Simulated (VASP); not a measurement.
# Mn (Fm-3m) in VASP: notebook

The runs below take Mn through single point, relaxation of cell and atoms, with PBEsol.

All numbers are computed with VASP 6.6.1; they aren't measurements. Logs are shortened: lines on timing, memory, paths and dates and some standing lists are left out, and cuts for length are marked.

## (1) The cell of the first run

It takes space group Fm-3m (No. 225, cubic). The conventional cell has a = 3.459 Å, b = 3.459 Å, c = 3.459 Å, α = 90.00°, β = 90.00°, γ = 90.00°. Mn (site symmetry m-3m) has 12 Mn at 2.45 Å within 3.2 Å.

## (2) Single point, PBEsol

The input, INCAR:

```
SYSTEM = Mn
PREC     = Accurate       ! precision mode
ENCUT    = 520            ! plane-wave cutoff, eV
EDIFF    = 1E-6           ! SCF threshold, eV
ISMEAR   = 0              ! smearing method
SIGMA    = 0.1            ! smearing width, eV
LREAL    = .FALSE.        ! projectors in reciprocal space
LASPH    = .TRUE.         ! aspherical terms in the spheres
NELM     = 100            ! most SCF steps
ALGO     = Fast           ! electronic algorithm
ISIF     = 2              ! what is computed and relaxed
LWAVE    = .FALSE.        ! write WAVECAR
LCHARG   = .FALSE.        ! write CHGCAR
GGA      = PS             ! functional
NBANDS   = 12             ! bands
```

The input, KPOINTS:

```
Automatic mesh
0
G
  8 8 8
  0 0 0
```

The input, POSCAR:

```
Mn
1.0
    0.0000000000      1.7293154023      1.7293154023
    1.7293154023      0.0000000000      1.7293154023
    1.7293154023      1.7293154023      0.0000000000
Mn
1
Direct
    0.5000000000      0.5000000000      0.5000000000
```

Potentials or basis: VASP PAW PBE potentials, release 64 (Mn_pv).

On the command line:

```bash
cat potpaw_PBE.64/Mn_pv/POTCAR > POTCAR
mpirun -np 1 vasp_std > vasp.out
```

OUTCAR:

```text
SYSTEM = Mn
   PREC = Accurate
   ENCUT = 520
   EDIFF = 1E-6
   ISMEAR = 0
   LREAL = .FALSE.
   LASPH = .TRUE.
   NELM = 100
   ISIF = 2
   GGA = PS

 ion  position               nearest neighbor table
   1  0.500  0.500  0.500-

  LATTYP: Found a face centered cubic cell.
 ALAT       =     3.4586308046

  Lattice vectors:

 A1 = (   0.0000000000,   1.7293154023,   1.7293154023)
 A2 = (   1.7293154023,   0.0000000000,   1.7293154023)
 A3 = (   1.7293154023,   1.7293154023,   0.0000000000)

Analysis of symmetry for initial positions (statically):
=====================================================================
 Subroutine PRICEL returns:
 Original cell was already a primitive cell.

 Routine SETGRP: Setting up the symmetry group for a
 face centered cubic supercell.

 Subroutine GETGRP returns: Found 48 space group operations
 (whereof 48 operations were pure point group operations)
 out of a pool of 48 trial point group operations.

The static configuration has the point symmetry O_h .

Analysis of symmetry for dynamics (positions and initial velocities):
=====================================================================
 Subroutine PRICEL returns:
 Original cell was already a primitive cell.

 Routine SETGRP: Setting up the symmetry group for a
 face centered cubic supercell.

 Subroutine GETGRP returns: Found 48 space group operations
 (whereof 48 operations were pure point group operations)
 out of a pool of 48 trial point group operations.

The dynamic configuration has the point symmetry O_h .

 Subroutine INISYM returns: Found 48 space group operations
 (whereof 48 operations are pure point group operations),
 and found     1 'primitive' translations

----------------------------------------------------------------------------------------

                                     Primitive cell

  volume of cell :      10.3431

  direct lattice vectors                    reciprocal lattice vectors
     0.000000000  1.729315402  1.729315402    -0.289131757  0.289131757  0.289131757
     1.729315402  0.000000000  1.729315402     0.289131757 -0.289131757  0.289131757
     1.729315402  1.729315402  0.000000000     0.289131757  0.289131757 -0.289131757

  length of vectors
     2.445621296  2.445621296  2.445621296     0.500790893  0.500790893  0.500790893

  position of ions in fractional coordinates (direct lattice)
     0.500000000  0.500000000  0.500000000

[... 75 lines left out ...]
   EDIFF  = 0.1E-05   stopping-criterion for ELM
   LREAL  =      F    real-space projection
   EDIFFG = 0.1E-04   stopping-criterion for IOM
   NSW    =      0    number of steps for IOM
   IBRION =     -1    ionic relax: 0-MD 1-quasi-New 2-CG
   NFREE  =      0    steps in history (QN), initial steepest desc. (CG)
   ISIF   =      2    stress and relaxation
   ISYM   =      2    0-nonsym 1-usesym 2-fastsym
   POTIM  = 0.5000    time-step for ionic-motion
   TEBEG  =    0.0;   TEEND  =   0.0 temperature during run
   PSTRESS=    0.0 pullay stress
   NELECT =      13.0000    total number of electrons
   NUPDOWN=      -1.0000    fix difference up-down
   EMIN   =  10.00;   EMAX   =-10.00  energy-range for DOS
   EFERMI =   0.00;   METHOD = LEGACY
   ISMEAR =     0;   SIGMA  =   0.10  broadening in eV -4-tet -1-fermi 0-gaus
   EFERMI_NEDOS =   21; number of points for ismear=-14 and -15
   IALGO  =     68    algorithm
   IMIX   =      4    mixing-type and parameters
     AMIX     =   0.40;   BMIX     =  1.00
     AMIX_MAG =   1.60;   BMIX_MAG =  1.00
  volume/ion in A,a.u.               =      10.34        69.80
  Fermi-wavevector in a.u.,A,eV,Ry     =   1.766736  3.338648 42.468644  3.121357
  Thomas-Fermi vector in A             =   2.834261
   LORBIT       =      0    0 simple, 1 ext, 2 COOP (PROOUT), +10 PAW based schemes
   GGA     = PS    functional components
   LHFCALC =     F    Hartree Fock is set to
   AEXX    =    0.0000 exact exchange contribution
   IVDW    =     0    specifies the selected vdW correction
   LEPSILON=     F    determine dielectric tensor
   LRPA    =     F    only Hartree local field effects (RPA)
 non-spin polarized calculation
 RMM-DIIS sequential band-by-band and
 Gauss-broadening in eV      SIGMA  =   0.10
  energy-cutoff  :      520.00
  volume of cell :       10.34
 maximum number of plane-waves:       290
   NGX =  9   NGY =  9   NGZ =  9

 number of electron      13.0000016 magnetization

 Free energy of the ion-electron system (eV)
  ---------------------------------------------------
  ext. energy  EPLUGINS =         0.00000000
  ---------------------------------------------------
  free energy    TOTEN  =        -9.67829064 eV

  energy without entropy =       -9.67255802  energy(sigma->0) =       -9.67542433

 E-fermi :  10.9483     XC(G=0): -14.4240

 val. band max:       10.9464698766   @ k =  -0.1250   0.1250   0.0000
 cond. band min:      10.9717639126   @ k =   0.5000   0.2500   0.0000
 fundamental gap:      0.0252940360
 Fermi energy:        10.9482766089

 k-point     1 :       0.0000    0.0000    0.0000
  band No.  band energies     occupation
      1     -36.5718      2.00000
      2     -36.5718      2.00000
      3     -36.5718      2.00000
      4       2.3845      2.00000
      5       9.6816      2.00000
      6       9.6816      2.00000
      7       9.6816      2.00000
      8      11.4622      0.00000
      9      11.4622      0.00000
     10      32.5326      0.00000
     11      38.5770      0.00000
     12      38.5771      0.00000
[... 331 lines left out ...]
 k-point    24 :      -0.3750    0.2500    0.1250
  band No.  band energies     occupation
      1     -37.3193      2.00000
      2     -36.9113      2.00000
      3     -36.7562      2.00000
      4       7.3169      2.00000
      5       8.2112      2.00000
      6       9.4326      2.00000
      7      10.5404      2.00000
      8      12.5784      0.00000
      9      16.5776      0.00000
     10      20.3886      0.00000
     11      28.5950      0.00000
     12      30.5249      0.00000

 [... further k-points ...]
[... 5 lines left out ...]
  --------------------------------------------------------------------------------------
  -------------------------------------------------------------------------------------
  Total        0.0274214      0.0274214      0.0274214      0.0000000     -0.0000000      0.0000000
  in kB        4.2476416      4.2476416      4.2476416      0.0000000     -0.0000000      0.0000000
  external PRESSURE =       4.2476416 kB  Pullay stress =       0.0000000 kB

 VOLUME and BASIS-vectors are now :
 -----------------------------------------------------------------------------
  energy-cutoff  :      520.00
  volume of cell :       10.34
      direct lattice vectors                 reciprocal lattice vectors
     0.000000000  1.729315402  1.729315402    -0.289131757  0.289131757  0.289131757
     1.729315402  0.000000000  1.729315402     0.289131757 -0.289131757  0.289131757
     1.729315402  1.729315402  0.000000000     0.289131757  0.289131757 -0.289131757

 POSITION                                       TOTAL-FORCE (eV/Angst)
 -----------------------------------------------------------------------------------
      1.72932      1.72932      1.72932        -0.000000      0.000000     -0.000000
 -----------------------------------------------------------------------------------
    total drift:                               -0.000000     -0.000000     -0.000000

  FREE ENERGIE OF THE ION-ELECTRON SYSTEM (eV)
  ---------------------------------------------------
  free  energy   TOTEN  =        -9.6782906355 eV

  energy  without entropy=       -9.6725580196  energy(sigma->0) =       -9.67542433
```

stdout:

```text
POSCAR found type information on POSCAR Mn
 POSCAR found :  1 types and       1 ions
 scaLAPACK will be used
 -----------------------------------------------------------------------------
|                                                                             |
|                                                                             |
|     You enforced a specific xc type in the INCAR file but a different       |
|     I HOPE YOU KNOW WHAT YOU ARE DOING!                                     |
|                                                                             |
 -----------------------------------------------------------------------------

 LDA part: xc-table for (Slater+PW92), standard interpolation
 POSCAR, INCAR and KPOINTS ok, starting setup
 FFT: planning ... GRIDC
 FFT: planning ... GRID_SOFT
 FFT: planning ... GRID
 WAVECAR not read
 entering main loop
```

Wall time 2.4 s (1 thread of Intel Xeon 6975P-C (Granite Rapids), shared host); peak memory 0.12 GiB.

Results:

```
Free energy : -9.6783 eV
Pressure    : 0.4 GPa
```

Caveat: the k points lie up to 0.39 Å⁻¹ apart; the PAW data sets were made with another functional, which shifts forces and pressure a little; the run has no spin polarisation. Spin polarisation is off, so any magnetic state and its effect on volume and gap are missing.

## (3) Relaxation of cell and atoms, PBEsol

The input, INCAR:

```
ALGO = Normal
EDIFF = 1E-6
EDIFFG = -0.04
ENCUT = 600
GGA = PS
IBRION = 2
ISIF = 3
ISMEAR = 0
LASPH = T
LCHARG = F
LREAL = F
LWAVE = F
NELM = 60
NSW = 90
PREC = Accurate
SIGMA = 0.1
```

The input, KPOINTS:

```
k-points
0
Gamma
  8 8 8
```

POSCAR is that of step 2.

Potentials or basis: VASP PAW PBE potentials, release 64 (Mn_pv).

On the command line:

```bash
cat potpaw_PBE.64/Mn_pv/POTCAR > POTCAR
mpirun -np 1 vasp_std > vasp.out
```

OUTCAR:

```text
EDIFF = 1E-6
   EDIFFG = -0.04
   ENCUT = 600
   GGA = PS
   IBRION = 2
   ISIF = 3
   ISMEAR = 0
   LASPH = T
   LREAL = F
   NELM = 60
   NSW = 90
   PREC = Accurate

 ion  position               nearest neighbor table
   1  0.500  0.500  0.500-

  LATTYP: Found a face centered cubic cell.
 ALAT       =     3.4586308046

  Lattice vectors:

 A1 = (   0.0000000000,   1.7293154023,   1.7293154023)
 A2 = (   1.7293154023,   0.0000000000,   1.7293154023)
 A3 = (   1.7293154023,   1.7293154023,   0.0000000000)

Analysis of symmetry for initial positions (statically):
=====================================================================
 Subroutine PRICEL returns:
 Original cell was already a primitive cell.

 Routine SETGRP: Setting up the symmetry group for a
 face centered cubic supercell.

 Subroutine GETGRP returns: Found 48 space group operations
 (whereof 48 operations were pure point group operations)
 out of a pool of 48 trial point group operations.

The static configuration has the point symmetry O_h .

Analysis of symmetry for dynamics (positions and initial velocities):
=====================================================================
[... 161 lines left out ...]
 fundamental gap:      0.0252636498
 Fermi energy:        10.9486003053

 k-point     1 :       0.0000    0.0000    0.0000
  band No.  band energies     occupation
      1     -36.5713      2.00000
      2     -36.5713      2.00000
      3     -36.5713      2.00000
      4       2.3843      2.00000
      5       9.6819      2.00000
      6       9.6819      2.00000
      7       9.6819      2.00000
      8      11.4626      0.00000
      9      11.4626      0.00000
     10      32.5323      0.00000
[... 287 lines left out ...]
 k-point    24 :      -0.3750    0.2500    0.1250
  band No.  band energies     occupation
      1     -37.3189      2.00000
      2     -36.9108      2.00000
      3     -36.7557      2.00000
      4       7.3170      2.00000
      5       8.2114      2.00000
      6       9.4328      2.00000
      7      10.5407      2.00000
      8      12.5788      0.00000
      9      16.5778      0.00000
     10      20.3887      0.00000

 [... further k-points ...]
[... 5 lines left out ...]
  --------------------------------------------------------------------------------------
  -------------------------------------------------------------------------------------
  Total        0.0002146      0.0002146      0.0002146      0.0000000     -0.0000000      0.0000000
  in kB        0.0332392      0.0332392      0.0332392      0.0000000     -0.0000000      0.0000000
  external PRESSURE =       0.0332392 kB  Pullay stress =       0.0000000 kB

 VOLUME and BASIS-vectors are now :
 -----------------------------------------------------------------------------
  energy-cutoff  :      600.00
  volume of cell :       10.34
      direct lattice vectors                 reciprocal lattice vectors
     0.000000000  1.729315402  1.729315402    -0.289131757  0.289131757  0.289131757
     1.729315402  0.000000000  1.729315402     0.289131757 -0.289131757  0.289131757
     1.729315402  1.729315402  0.000000000     0.289131757  0.289131757 -0.289131757

 POSITION                                       TOTAL-FORCE (eV/Angst)
 -----------------------------------------------------------------------------------
      1.72932      1.72932      1.72932        -0.000000      0.000000     -0.000000
 -----------------------------------------------------------------------------------
    total drift:                                0.000000      0.000000      0.000000

  FREE ENERGIE OF THE ION-ELECTRON SYSTEM (eV)
  ---------------------------------------------------
  free  energy   TOTEN  =        -9.6781885340 eV

  energy  without entropy=       -9.6724563987  energy(sigma->0) =       -9.67532247

 reached required accuracy - stopping structural energy minimisation
```

CONTCAR:

```text
Mn
   1.00000000000000
     0.0000000000000000    1.7293154022999999    1.7293154022999999
     1.7293154022999999    0.0000000000000000    1.7293154022999999
     1.7293154022999999    1.7293154022999999    0.0000000000000000
  Mn
     1
Direct
     0.5000000000000000    0.5000000000000000    0.5000000000000000

  0.00000000E+00  0.00000000E+00  0.00000000E+00
```

It took 2.2 s on 1 thread of Intel Xeon 6975P-C (Granite Rapids), shared host; peak memory 0.12 GiB.

Results:

```
Free energy             : -9.6782 eV
Pressure after relaxing : 0.0 GPa
```

Final structure:
```
CELL_PARAMETERS angstrom
0.00000 1.72932 1.72932
1.72932 0.00000 1.72932
1.72932 1.72932 0.00000
ATOMIC_POSITIONS crystal
Mn 0.50000 0.50000 0.50000
```

Levels at points of the mesh, in eV from the Fermi level:
| k point | band 5 | band 6 | band 7 | band 8 | band 9 | band 10 |
| --- | --- | --- | --- | --- | --- | --- |
| (0.00, 0.00, 0.00) | -1.27 | -1.27 | -1.27 | 0.51 | 0.51 | 21.58 |
| (0.50, 0.00, 0.00) | -1.40 | -1.40 | 0.47 | 1.77 | 1.77 | 9.41 |
| (0.50, 0.50, 0.00) | -4.20 | 1.72 | 2.10 | 2.10 | 3.60 | 12.70 |

Caveat: the k points lie up to 0.39 Å⁻¹ apart in the final cell; the relaxation stopped at its first step, so nothing moved; the PAW data sets were made with another functional, which shifts forces and pressure a little; the run has no spin polarisation. Spin polarisation is off, so any magnetic state and its effect on volume and gap are missing.

(Continued in part 2 of 2.)
